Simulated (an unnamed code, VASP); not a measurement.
## Hf2Si: VASP beside the unnamed code

```
Hf Si
1.0
     0.00000    3.96736    3.96736
     3.96736    0.00000    3.96736
     3.96736    3.96736    0.00000
Hf Si
4 2
Direct
  0.12500 0.12500 0.12500
  0.62500 0.12500 0.12500
  0.12500 0.12500 0.62500
  0.12500 0.62500 0.12500
  0.50000 0.50000 0.50000
  0.75000 0.75000 0.75000
```

Change from the starting cell: species swapped into the TaCo2 type (Fd-3m, No. 227).

Alike in both runs: functional PBE; k mesh 4 × 4 × 4; occupations gaussian, width 0.1 eV; no spin polarisation.

The unnamed code relaxed the structure, and its values are those at the end. VASP's run is a single point on that final structure, the one shown.

|  | VASP | unnamed code |
| --- | --- | --- |
| version | VASP 6.6.1 | unnamed code |
| potentials or method | VASP PAW PBE potentials, release 64 (Hf_pv, Si), cutoff 500 eV | scalar-relativistic, plane waves, PAW |
| valence electrons in the cell | 48 | 112 |

```csv
,VASP,unnamed code,unnamed code less VASP
gap on the k mesh at the Fermi level (eV),none,none,-
pressure (GPa),-0.6,-0.2,+0.34
```

A gap of «none» marks a metal or a gap that the smearing closes. VASP's potentials hold 48 valence electrons a cell and the unnamed code's 112, so a difference there can come from the potentials and not from the codes.

Spin-orbit coupling is off throughout.

Time and hardware:

- unnamed code: 16 s of wall time on 1 thread of an Arm Neoverse V2, started by `dft run input.yaml --threads 1 --pin off --max-ram 2048MiB --backend cpu --events-out ev --progress --plain --runs-dir out`.

Each run was timed once on a shared host, so it is rough. The unnamed code's time covers its whole relaxation, of 4 steps. The unnamed code was a development build. These times show the scale of the cost.
